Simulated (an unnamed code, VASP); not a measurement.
Two plane-wave programs on AlAs

File INCAR:

```
PREC = Accurate
ENCUT = 500
EDIFF = 1E-6
ISMEAR = 0
SIGMA = 0.1
LREAL = F
LASPH = T
NELM = 120
ALGO = Normal
ISIF = 2
LWAVE = F
LCHARG = F
GGA = PS
NBANDS = 16
GGA_COMPAT = F
```

File KPOINTS:

```
regular mesh
0
Gamma
  4 4 4
```

Contents of POSCAR:

```
AlAs
1.0
    4.0045551038      0.0000000000      0.0000000000
    0.0000000000      5.6632961391      0.0000000000
    0.0000000000      0.0000000000      4.0224854768
Al As
2 2
Direct
    0.0000000000      0.0000000000      0.0000000000
    0.5000000000      0.5000000000      0.5000000000
    0.0000000000      0.2500000000      0.5000000000
    0.5000000000      0.7500000000      0.0000000000
```

Input for the unnamed code:

```yaml
crystal:
  lattice:
    - [4.0045551038, 0.0, 0.0]
    - [0.0, 5.6632961391, 0.0]
    - [0.0, 0.0, 4.0224854768]
  atoms:
    - { symbol: Al, position: [0.0, 0.0, 0.0] }
    - { symbol: Al, position: [0.5, 0.5, 0.5] }
    - { symbol: As, position: [0.0, 0.25, 0.5] }
    - { symbol: As, position: [0.5, 0.75, 0.0] }
basis:
  ecutwfc: 420
kpoints:
  mp_grid: { grid: [4, 4, 4] }
hamiltonian:
  xc: pbesol
  pseudopotentials: { kind: paw }
scf:
  occupations: { method: gaussian, width: 0.1 }
output:
  forces: true
  stress: true
  eigenvalues: true
```

Alike in both runs: task single point; functional PBEsol; k mesh 4 × 4 × 4; occupations gaussian, width 0.1 eV; no spin polarisation.

|  | VASP | unnamed code |
| --- | --- | --- |
| version | VASP 6.6.1 | unnamed code |
| potentials or method | VASP PAW PBE potentials, release 64 (Al, As), cutoff 500 eV | scalar-relativistic, plane waves, PAW |
| valence electrons in the cell | 16 | 36 |

|  | VASP | unnamed code | unnamed code less VASP |
| --- | --- | --- | --- |
| gap on the k mesh at the Fermi level (eV) | 1.30 | 1.32 | +0.012 |
| least direct gap on the mesh (eV) | 1.30 | 1.32 | +0.012 |
| pressure (GPa) | 0.5 | 0.2 | -0.27 |
| traceless stress, the component that is largest in VASP (GPa) | 0.60 | 0.60 | -0.005 |
| rms of the force components (eV/Å) | 0.020 | 0.020 | -0.0005 |

VASP's potentials were made for PBE, not for PBEsol. Atom by atom the forces differ by 0.000 eV/Å (rms over components). VASP's potentials hold 16 valence electrons a cell and the unnamed code's 36, so a difference there can come from the potentials and not from the codes.

Run times:

- unnamed code: 0.95 s of wall time on 4 threads of an Intel Xeon Platinum 8488C (Sapphire Rapids), started by `dft run input.yaml --threads 4 --pin off --max-ram 10240MiB --backend cpu --events-out ev --progress --plain --runs-dir out`.

Each time is that of a single run on a host shared with other jobs, which can slow it. A time includes anything else that the run computed. The unnamed code was a development build. These times show the scale of the cost.
